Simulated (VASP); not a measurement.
# Ba (Cmcm) in VASP: a series of runs

The runs below take Ba through single point, with PBE.

Everything below comes from runs of VASP 6.6.1. Logs are shortened: lines on timing, memory, paths and dates and some standing lists are left out, and cuts for length are marked.

### 1 The cell of the first run

The typed cell holds 4 atoms: a = 7.178 Å, b = 5.051 Å, c = 7.071 Å, α = 90.00°, β = 90.00°, γ = 90.00°.

### 2 Single point, PBE (biaxial strain in the a-b plane: +1.0 %)

The input, INCAR:

```
PREC = Accurate
ENCUT = 520
EDIFF = 1E-6
ISMEAR = 0
SIGMA = 0.1
LREAL = False
LASPH = True
NELM = 100
ALGO = Fast
ISIF = 2
LWAVE = False
LCHARG = False
GGA = PE
NBANDS = 28
```

The input, KPOINTS:

```
regular mesh
0
Gamma
  6 8 6
```

The input, POSCAR:

```
Ba
1.0
    7.1776314451      0.0000000000      0.0000000000
    0.0000000000      5.0509680123      0.0000000000
    0.0000000000      0.0000000000      7.0708636807
Ba
4
Direct
    0.5000000000      0.7501759962      0.2500000000
    0.5000000000      0.2498240038      0.7500000000
    0.0000000000      0.2501759962      0.2500000000
    0.0000000000      0.7498240038      0.7500000000
```

Potentials or basis: VASP PAW PBE potentials, release 64 (Ba_sv).

Command:

```
$ cat potpaw_PBE.64/Ba_sv/POTCAR > POTCAR
$ mpirun -np 1 vasp_std > vasp.out
```

OUTCAR:

```text
PREC = Accurate
   ENCUT = 520
   EDIFF = 1E-6
   ISMEAR = 0
   LREAL = False
   LASPH = True
   NELM = 100
   ISIF = 2
   GGA = PE

 ion  position               nearest neighbor table
   1  0.500  0.750  0.250-   2 4.34   2 4.34   2 4.35   2 4.35   3 4.39   3 4.39   3 4.39   3 4.39

   2  0.500  0.250  0.750-   1 4.34   1 4.34   1 4.35   1 4.35   4 4.39   4 4.39   4 4.39   4 4.39

   3  0.000  0.250  0.250-   4 4.34   4 4.34   4 4.35   4 4.35   1 4.39   1 4.39   1 4.39   1 4.39

   4  0.000  0.750  0.750-   3 4.34   3 4.34   3 4.35   3 4.35   2 4.39   2 4.39   2 4.39   2 4.39

  LATTYP: Found a simple orthorhombic cell.
 ALAT       =     5.0509680123
 B/A-ratio  =     1.3999026847
 C/A-ratio  =     1.4210407644

  Lattice vectors:

 A1 = (   0.0000000000,   5.0509680123,   0.0000000000)
 A2 = (   0.0000000000,   0.0000000000,   7.0708636807)
 A3 = (   7.1776314451,   0.0000000000,   0.0000000000)

Analysis of symmetry for initial positions (statically):
=====================================================================
 Subroutine PRICEL returns following result:

  LATTYP: Found a base centered orthorhombic cell.
 ALAT       =     5.0509680123
 B/A-ratio  =     1.4210407644
 C/A-ratio  =     1.3999026847

  Lattice vectors:

 A1 = (  -3.5888157226,  -2.5254840062,   0.0000000000)
 A2 = (   3.5888157226,  -2.5254840062,   0.0000000000)
 A3 = (   0.0000000000,   0.0000000000,   7.0708636807)

   2 primitive cells build up your supercell.

 Routine SETGRP: Setting up the symmetry group for a
 simple orthorhombic supercell.

 Subroutine GETGRP returns: Found  8 space group operations
 (whereof  4 operations were pure point group operations)
 out of a pool of  8 trial point group operations.

The static configuration has the point symmetry C_2h.
 The point group associated with its full space group is D_2h.

Analysis of symmetry for dynamics (positions and initial velocities):
=====================================================================
 Subroutine PRICEL returns following result:

  LATTYP: Found a base centered orthorhombic cell.
 ALAT       =     5.0509680123
 B/A-ratio  =     1.4210407644
 C/A-ratio  =     1.3999026847

  Lattice vectors:

 A1 = (  -3.5888157226,  -2.5254840062,   0.0000000000)
[... 108 lines left out ...]
   LNONCOLLINEAR =      F non collinear calculations
   LSORBIT =      F    spin-orbit coupling
   LASPH  =      T    aspherical Exc in radial PAW
   ENCUT  =  520.0 eV  38.22 Ry    6.18 a.u.  13.35  9.39 13.15*2*pi/ulx,y,z
   NELM   =    100;   NELMIN=  2; NELMDL= -5     # of ELM steps
   EDIFF  = 0.1E-05   stopping-criterion for ELM
   LREAL  =      F    real-space projection
   EDIFFG = 0.1E-04   stopping-criterion for IOM
   NSW    =      0    number of steps for IOM
   IBRION =     -1    ionic relax: 0-MD 1-quasi-New 2-CG
   NFREE  =      0    steps in history (QN), initial steepest desc. (CG)
   ISIF   =      2    stress and relaxation
   ISYM   =      2    0-nonsym 1-usesym 2-fastsym
   POTIM  = 0.5000    time-step for ionic-motion
   TEBEG  =    0.0;   TEEND  =   0.0 temperature during run
   PSTRESS=    0.0 pullay stress
   NELECT =      40.0000    total number of electrons
   NUPDOWN=      -1.0000    fix difference up-down
   EMIN   =  10.00;   EMAX   =-10.00  energy-range for DOS
   EFERMI =   0.00;   METHOD = LEGACY
   ISMEAR =     0;   SIGMA  =   0.10  broadening in eV -4-tet -1-fermi 0-gaus
   EFERMI_NEDOS =   21; number of points for ismear=-14 and -15
   IALGO  =     68    algorithm
   IMIX   =      4    mixing-type and parameters
     AMIX     =   0.40;   BMIX     =  1.00
     AMIX_MAG =   1.60;   BMIX_MAG =  1.00
  volume/ion in A,a.u.               =      64.09       432.48
  Fermi-wavevector in a.u.,A,eV,Ry     =   0.881357  1.665524 10.568883  0.776791
  Thomas-Fermi vector in A             =   2.001843
   LORBIT       =      0    0 simple, 1 ext, 2 COOP (PROOUT), +10 PAW based schemes
   GGA     = PE    functional components
   LHFCALC =     F    Hartree Fock is set to
   AEXX    =    0.0000 exact exchange contribution
   IVDW    =     0    specifies the selected vdW correction
   LEPSILON=     F    determine dielectric tensor
   LRPA    =     F    only Hartree local field effects (RPA)
 non-spin polarized calculation
 RMM-DIIS sequential band-by-band and
 Gauss-broadening in eV      SIGMA  =   0.10
  energy-cutoff  :      520.00
  volume of cell :      256.35
 maximum number of plane-waves:      6942
 NGX is ok and might be reduce to    54

 number of electron      39.9999998 magnetization

 Free energy of the ion-electron system (eV)
  ---------------------------------------------------
  ext. energy  EPLUGINS =         0.00000000
  ---------------------------------------------------
  free energy    TOTEN  =        -7.64561645 eV

  energy without entropy =       -7.62372493  energy(sigma->0) =       -7.63467069

 E-fermi :   1.5780     XC(G=0):  -7.3545

 val. band max:        1.5693463809   @ k =   0.1667   0.3750   0.1667
 cond. band min:       1.5869699294   @ k =   0.3333   0.2500   0.0000
 fundamental gap:      0.0176235486
 Fermi energy:         1.5779904317

 k-point     1 :       0.0000    0.0000    0.0000
  band No.  band energies     occupation
      1     -27.3247      2.00000
      2     -27.2867      2.00000
      3     -27.2822      2.00000
      4     -27.2546      2.00000
      5     -12.7262      2.00000
      6     -12.7099      2.00000
[... 733 lines left out ...]
     27       3.3966      0.00000
     28       3.5034      0.00000

 [... further k-points ...]

------------------------ aborting loop because EDIFF is reached ----------------------------------------

  FORCE on cell =-STRESS in cart. coord.  units (eV):
  Direction    XX          YY          ZZ          XY          YZ          ZX
  --------------------------------------------------------------------------------------
  -------------------------------------------------------------------------------------
  Total       -0.3565781     -0.1652776      0.1383070      0.0000000     -0.0000000      0.0000000
  in kB       -2.2286250     -1.0329903      0.8644235      0.0000000     -0.0000000      0.0000000
  external PRESSURE =      -0.7990640 kB  Pullay stress =       0.0000000 kB

 VOLUME and BASIS-vectors are now :
 -----------------------------------------------------------------------------
  energy-cutoff  :      520.00
  volume of cell :      256.35
      direct lattice vectors                 reciprocal lattice vectors
     7.177631445  0.000000000  0.000000000     0.139321726  0.000000000  0.000000000
     0.000000000  5.050968012  0.000000000     0.000000000  0.197981852  0.000000000
     0.000000000  0.000000000  7.070863681     0.000000000  0.000000000  0.141425439

 POSITION                                       TOTAL-FORCE (eV/Angst)
 -----------------------------------------------------------------------------------
      3.58882      3.78911      1.76772         0.000000     -0.001265     -0.000000
      3.58882      1.26185      5.30315        -0.000000      0.001265     -0.000000
      0.00000      1.26363      1.76772        -0.000000     -0.001265      0.000000
      0.00000      3.78734      5.30315         0.000000      0.001265     -0.000000
 -----------------------------------------------------------------------------------
    total drift:                                0.000000     -0.000000      0.000000

  FREE ENERGIE OF THE ION-ELECTRON SYSTEM (eV)
  ---------------------------------------------------
  free  energy   TOTEN  =        -7.6456164508 eV

  energy  without entropy=       -7.6237249319  energy(sigma->0) =       -7.63467069
```

OSZICAR:

```text
N       E                     dE             d eps       ncg     rms          rms(c)
DAV:   1     0.327212611401E+03    0.32721E+03   -0.16203E+04  4480   0.117E+03
DAV:   2     0.178036176147E+02   -0.30941E+03   -0.30432E+03  6636   0.239E+02
DAV:   3    -0.671978853257E+01   -0.24523E+02   -0.24030E+02  6208   0.690E+01
DAV:   4    -0.762520104277E+01   -0.90541E+00   -0.89747E+00  6648   0.102E+01
DAV:   5    -0.764171066312E+01   -0.16510E-01   -0.16469E-01  5732   0.140E+00    0.320E+00
RMM:   6    -0.764161499629E+01    0.95667E-04   -0.12973E-02  4896   0.866E-01    0.192E+00
RMM:   7    -0.764429855587E+01   -0.26836E-02   -0.32309E-02  4963   0.154E+00    0.841E-02
RMM:   8    -0.764544543222E+01   -0.11469E-02   -0.59209E-03  6605   0.324E-01    0.469E-02
RMM:   9    -0.764558478948E+01   -0.13936E-03   -0.90627E-04  6897   0.876E-02    0.235E-02
RMM:  10    -0.764561046091E+01   -0.25671E-04   -0.16661E-04  6566   0.475E-02    0.829E-03
RMM:  11    -0.764561603271E+01   -0.55718E-05   -0.52873E-05  6490   0.171E-02    0.494E-03
RMM:  12    -0.764561601176E+01    0.20947E-07   -0.10652E-05  5661   0.154E-02    0.236E-03
RMM:  13    -0.764561645081E+01   -0.43905E-06   -0.41466E-06  4627   0.615E-03
   1 F= -.76456165E+01 E0= -.76346707E+01  d E =-.218915E-01
```

It took 17 min on 1 thread of Intel Xeon 8259CL, shared host; peak memory 0.61 GiB.

What came out:

| Property | Result |
| --- | --- |
| Free energy | -7.6456 eV |
| Pressure | -0.1 GPa |
| Band gap on the k mesh | zero (bands 20 and 21 overlap by 1.00 eV) |

Levels at points of the mesh, in eV from the Fermi level:
| k point | band 16 | band 17 | band 18 | band 19 | band 20 | band 21 | band 22 | band 23 | band 24 | band 25 |
| --- | --- | --- | --- | --- | --- | --- | --- | --- | --- | --- |
| (0.00, 0.00, 0.00) | -13.86 | -2.73 | -0.88 | -0.86 | -0.51 | -0.51 | 0.68 | 0.71 | 1.17 | 1.27 |
| (0.50, 0.00, 0.00) | -13.86 | -1.75 | -1.75 | -0.22 | -0.22 | 0.20 | 0.20 | 1.13 | 1.13 | 1.14 |
| (0.00, 0.50, 0.00) | -14.00 | -0.91 | -0.91 | 0.49 | 0.49 | 0.51 | 0.51 | 0.55 | 0.55 | 0.77 |
| (0.50, 0.50, 0.00) | -13.91 | -0.44 | -0.44 | -0.44 | -0.44 | 0.52 | 0.52 | 0.52 | 0.52 | 0.87 |
| (0.00, 0.00, 0.50) | -13.87 | -1.72 | -1.72 | -0.19 | -0.19 | 0.17 | 0.17 | 1.19 | 1.19 | 1.19 |
| (0.50, 0.00, 0.50) | -14.01 | -0.90 | -0.90 | -0.90 | -0.90 | 0.77 | 0.77 | 0.77 | 0.77 | 1.85 |
| (0.00, 0.50, 0.50) | -13.90 | -0.43 | -0.43 | -0.43 | -0.43 | 0.47 | 0.47 | 0.47 | 0.47 | 0.87 |
| (0.50, 0.50, 0.50) | -13.86 | -0.87 | -0.87 | -0.87 | -0.87 | 0.71 | 0.71 | 0.71 | 0.71 | 1.21 |

Caveat: the cell differs from its parent crystal (biaxial strain in the a-b plane: +1.0 %); spin-orbit coupling is left out, which moves the levels of the heavy elements.

### 3 Single point, PBE (biaxial strain in the a-b plane: +2.0 %)

The input, INCAR:

```
PREC = Accurate
ENCUT = 520
EDIFF = 1E-6
ISMEAR = 0
SIGMA = 0.1
LREAL = F
LASPH = T
NELM = 100
ALGO = Fast
ISIF = 2
LWAVE = F
LCHARG = F
GGA = PE
NBANDS = 28
```

The input, KPOINTS:

```
Automatic mesh
0
Gamma
  6 8 6
```

The input, POSCAR:

```
Ba
1.0
    7.2486971030      0.0000000000      0.0000000000
    0.0000000000      5.1009775966      0.0000000000
    0.0000000000      0.0000000000      7.0281824110
Ba
4
Direct
    0.5000000000      0.7501759962      0.2500000000
    0.5000000000      0.2498240038      0.7500000000
    0.0000000000      0.2501759962      0.2500000000
    0.0000000000      0.7498240038      0.7500000000
```

Potentials or basis: VASP PAW PBE potentials, release 64 (Ba_sv).

Command:

```
$ cat potpaw_PBE.64/Ba_sv/POTCAR > POTCAR
$ mpirun -np 1 vasp_std > vasp.out
```

OUTCAR:

```text
PREC = Accurate
   ENCUT = 520
   EDIFF = 1E-6
   ISMEAR = 0
   LREAL = F
   LASPH = T
   NELM = 100
   ISIF = 2
   GGA = PE

 ion  position               nearest neighbor table
   1  0.500  0.750  0.250-   2 4.34   2 4.34   2 4.34   2 4.34   3 4.43   3 4.43   3 4.43   3 4.43

   2  0.500  0.250  0.750-   1 4.34   1 4.34   1 4.34   1 4.34   4 4.43   4 4.43   4 4.43   4 4.43

   3  0.000  0.250  0.250-   4 4.34   4 4.34   4 4.34   4 4.34   1 4.43   1 4.43   1 4.43   1 4.43

   4  0.000  0.750  0.750-   3 4.34   3 4.34   3 4.34   3 4.34   2 4.43   2 4.43   2 4.43   2 4.43

  LATTYP: Found a simple orthorhombic cell.
 ALAT       =     5.1009775966
 B/A-ratio  =     1.3778108760
 C/A-ratio  =     1.4210407644

  Lattice vectors:

 A1 = (   0.0000000000,   5.1009775966,   0.0000000000)
 A2 = (   0.0000000000,   0.0000000000,   7.0281824110)
 A3 = (   7.2486971030,   0.0000000000,   0.0000000000)

Analysis of symmetry for initial positions (statically):
=====================================================================
 Subroutine PRICEL returns following result:

  LATTYP: Found a base centered orthorhombic cell.
 ALAT       =     5.1009775966
 B/A-ratio  =     1.4210407644
 C/A-ratio  =     1.3778108760

  Lattice vectors:

 A1 = (  -3.6243485515,  -2.5504887983,   0.0000000000)
 A2 = (   3.6243485515,  -2.5504887983,   0.0000000000)
 A3 = (   0.0000000000,   0.0000000000,   7.0281824110)

   2 primitive cells build up your supercell.

 Routine SETGRP: Setting up the symmetry group for a
 simple orthorhombic supercell.

 Subroutine GETGRP returns: Found  8 space group operations
 (whereof  4 operations were pure point group operations)
 out of a pool of  8 trial point group operations.

[... 141 lines left out ...]
   EMIN   =  10.00;   EMAX   =-10.00  energy-range for DOS
   EFERMI =   0.00;   METHOD = LEGACY
   ISMEAR =     0;   SIGMA  =   0.10  broadening in eV -4-tet -1-fermi 0-gaus
   EFERMI_NEDOS =   21; number of points for ismear=-14 and -15
   IALGO  =     68    algorithm
   IMIX   =      4    mixing-type and parameters
     AMIX     =   0.40;   BMIX     =  1.00
     AMIX_MAG =   1.60;   BMIX_MAG =  1.00
  volume/ion in A,a.u.               =      64.97       438.42
  Fermi-wavevector in a.u.,A,eV,Ry     =   0.877356  1.657963 10.473142  0.769754
  Thomas-Fermi vector in A             =   1.997294
   LORBIT       =      0    0 simple, 1 ext, 2 COOP (PROOUT), +10 PAW based schemes
   GGA     = PE    functional components
   LHFCALC =     F    Hartree Fock is set to
   AEXX    =    0.0000 exact exchange contribution
   IVDW    =     0    specifies the selected vdW correction
   LEPSILON=     F    determine dielectric tensor
   LRPA    =     F    only Hartree local field effects (RPA)
 non-spin polarized calculation
 RMM-DIIS sequential band-by-band and
 Gauss-broadening in eV      SIGMA  =   0.10
  energy-cutoff  :      520.00
  volume of cell :      259.87
 maximum number of plane-waves:      7040
 NGX is ok and might be reduce to    54

 number of electron      39.9999997 magnetization

 Free energy of the ion-electron system (eV)
  ---------------------------------------------------
  ext. energy  EPLUGINS =         0.00000000
  ---------------------------------------------------
  free energy    TOTEN  =        -7.63629415 eV

  energy without entropy =       -7.61382126  energy(sigma->0) =       -7.62505771

 E-fermi :   1.5339     XC(G=0):  -7.3114

 val. band max:        1.5221464180   @ k =   0.3333   0.2500   0.0000
 cond. band min:       1.5377701611   @ k =   0.0000   0.2500   0.3333
 fundamental gap:      0.0156237432
 Fermi energy:         1.5338842793

 k-point     1 :       0.0000    0.0000    0.0000
  band No.  band energies     occupation
      1     -27.3939      2.00000
      2     -27.3600      2.00000
      3     -27.3513      2.00000
      4     -27.3275      2.00000
      5     -12.7906      2.00000
      6     -12.7587      2.00000
[... 733 lines left out ...]
     27       3.2966      0.00000
     28       3.3787      0.00000

 [... further k-points ...]

------------------------ aborting loop because EDIFF is reached ----------------------------------------

  FORCE on cell =-STRESS in cart. coord.  units (eV):
  Direction    XX          YY          ZZ          XY          YZ          ZX
  --------------------------------------------------------------------------------------
  -------------------------------------------------------------------------------------
  Total       -0.7791125     -0.3765495      0.2134291      0.0000000      0.0000000      0.0000000
  in kB       -4.8034619     -2.3215404      1.3158541      0.0000000      0.0000000      0.0000000
  external PRESSURE =      -1.9363827 kB  Pullay stress =       0.0000000 kB

 VOLUME and BASIS-vectors are now :
 -----------------------------------------------------------------------------
  energy-cutoff  :      520.00
  volume of cell :      259.87
      direct lattice vectors                 reciprocal lattice vectors
     7.248697103  0.000000000  0.000000000     0.137955827  0.000000000  0.000000000
     0.000000000  5.100977597  0.000000000     0.000000000  0.196040853  0.000000000
     0.000000000  0.000000000  7.028182411     0.000000000  0.000000000  0.142284298

 POSITION                                       TOTAL-FORCE (eV/Angst)
 -----------------------------------------------------------------------------------
      3.62435      3.82663      1.75705         0.000000     -0.001326     -0.000000
      3.62435      1.27435      5.27114        -0.000000      0.001326      0.000000
      0.00000      1.27614      1.75705         0.000000     -0.001326      0.000000
      0.00000      3.82484      5.27114         0.000000      0.001326     -0.000000
 -----------------------------------------------------------------------------------
    total drift:                                0.000000     -0.000000      0.000000

  FREE ENERGIE OF THE ION-ELECTRON SYSTEM (eV)
  ---------------------------------------------------
  free  energy   TOTEN  =        -7.6362941476 eV

  energy  without entropy=       -7.6138212631  energy(sigma->0) =       -7.62505771
```

stdout:

```text
POSCAR found type information on POSCAR Ba
 POSCAR found :  1 types and       4 ions
 scaLAPACK will be used
 LDA part: xc-table for (Slater+PW92), standard interpolation
 POSCAR, INCAR and KPOINTS ok, starting setup
 FFT: planning ... GRIDC
 FFT: planning ... GRID_SOFT
 FFT: planning ... GRID
 WAVECAR not read
 entering main loop
WARNING in EDDRMM: call to ZHEGV failed, returncode =   6  3     25
WARNING in EDDRMM: call to ZHEGV failed, returncode =   6  3     21
WARNING in EDDRMM: call to ZHEGV failed, returncode =   6  3     18
```

Run time: 18 min. Hardware: 1 thread of Intel Xeon 8259CL, shared host; peak memory 0.62 GiB.

Results:

| Property | Result |
| --- | --- |
| Free energy | -7.6363 eV |
| Pressure | -0.2 GPa |
| Band gap on the k mesh | zero (bands 20 and 21 overlap by 0.94 eV) |

Stress tensor (GPa, compression positive):
```
-0.48  0.00  0.00
 0.00 -0.23  0.00
 0.00  0.00  0.13
```

Caveat: the cell differs from its parent crystal (biaxial strain in the a-b plane: +2.0 %); spin-orbit coupling is left out, which moves the levels of the heavy elements.
